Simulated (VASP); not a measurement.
Here is a VASP 6.6.1 calculation.

INCAR

```
  PREC = Accurate
  ENCUT = 520
  EDIFF = 1E-7
  ISMEAR = 0
  SIGMA = 0.02
  LREAL = F
  LASPH = T
  NELM = 80
  ALGO = Normal
  ISIF = 2
  LWAVE = F
  LCHARG = T
  GGA = PE
  LELF = T
  LVHAR = T
  NBANDS = 32
```

Contents of KPOINTS:

```
Automatic mesh
0
Gamma
  6 6 6
```

The input POSCAR:

```
Bi2Se3
1.0
    2.0630753056      1.1911170828      9.4561734732
   -2.0630753056      1.1911170828      9.4561734732
    0.0000000000     -2.3822341664      9.4561734731
Bi Se
2 3
Direct
    0.4010558043      0.4010558043      0.4010558043
    0.5989441957      0.5989441957      0.5989441957
    0.0000000000      0.0000000000      0.0000000000
    0.2098744924      0.2098744924      0.2098744924
    0.7901255076      0.7901255076      0.7901255076
```

Potentials or basis: VASP PAW PBE potentials, release 64 (Bi_d, Se).

The run is started by

```bash
$ cat potpaw_PBE.64/Bi_d/POTCAR potpaw_PBE.64/Se/POTCAR > POTCAR
$ mpirun -np 1 vasp_std > vasp.out
```

(1) Estimate the pressure.

(2) Predict the largest force.

(3) What does it give for the band gap on the k mesh?

Results:

(1) 2.9 GPa.

(2) 0.009 eV/Å.

(3) 0.15 eV.

Caveat: spin-orbit coupling is left out, which moves the levels of the heavy elements.

Run time: the PBE single point behind this (5 atoms in its input) took 8.2 min (wall time) on one MPI rank of Intel Xeon 6975P-C (Granite Rapids). The host was shared with other jobs, which can slow a run.
